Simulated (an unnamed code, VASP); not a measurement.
NiO in VASP and in the unnamed code

```
Ni O
1.0
     1.51413   -3.99506    0.00000
     1.51413    3.99506    0.00000
     0.00000    0.00000    3.00780
Ni O
2 2
Direct
  0.85400 0.14600 0.75000
  0.14600 0.85400 0.25000
  0.55000 0.45000 0.75000
  0.45000 0.55000 0.25000
```

Alike in both runs: task single point; functional PBE; k mesh 6 × 6 × 6; occupations gaussian, width 0.1 eV; collinear spin.

|  | VASP | unnamed code |
| --- | --- | --- |
| version | VASP 6.6.1 | unnamed code |
| potentials or method | VASP PAW PBE potentials, release 64 (Ni, O) | scalar-relativistic, plane waves, PAW |
| plane-wave cutoff (eV) | 600 | 420 |
| valence electrons in the cell | 32 | 48 |

The unnamed code gave:

| Property | Result |
| --- | --- |
| gap on the k mesh at the Fermi level (eV) | none |
| pressure (GPa) | 25.3 |
| traceless stress, the component that is largest in VASP (GPa) | 33.24 |
| rms of the force components (eV/Å) | 1.474 |
| net moment per atom (μB) | 0.43 |
| size of the moment on the site where the two differ most (μB) | 0.80 |

Problem. Estimate VASP's values.

Solution. gap on the k mesh at the Fermi level (eV): none; pressure (GPa): 24.9; traceless stress, the component that is largest in VASP (GPa): 33.05; rms of the force components (eV/Å): 1.481; net moment per atom (μB): 0.42; size of the moment on the site where the two differ most (μB): 0.78.

Site moments also hang on the region over which each program counts them. Atom by atom the forces differ by 0.007 eV/Å (rms over components). A gap of «none» marks a metal or a gap that the smearing closes. VASP's potentials hold 32 valence electrons a cell and the unnamed code's 48, so a difference there can come from the potentials and not from the codes.

The k mesh is coarse, so the values compare programs but aren't converged.

Cost of the runs:

|  | VASP | unnamed code |
| --- | --- | --- |
| wall time | not given | 10 s |
| run on | 1 core | 1 thread |
| processor | virtual AMD Turin | Intel Xeon Platinum 8259CL (Skylake/Cascade Lake) |
| launch command | `mpirun -np 1 vasp_std > vasp.out` | `dft run input.yaml --threads 1 --pin off --max-ram 2560MiB --backend cpu --events-out ev --progress --plain --runs-dir out` |

Each time is that of a single run on a host shared with other jobs, which can slow it. A time includes anything else that the run computed. The unnamed code was a development build. These times show the scale of the cost.
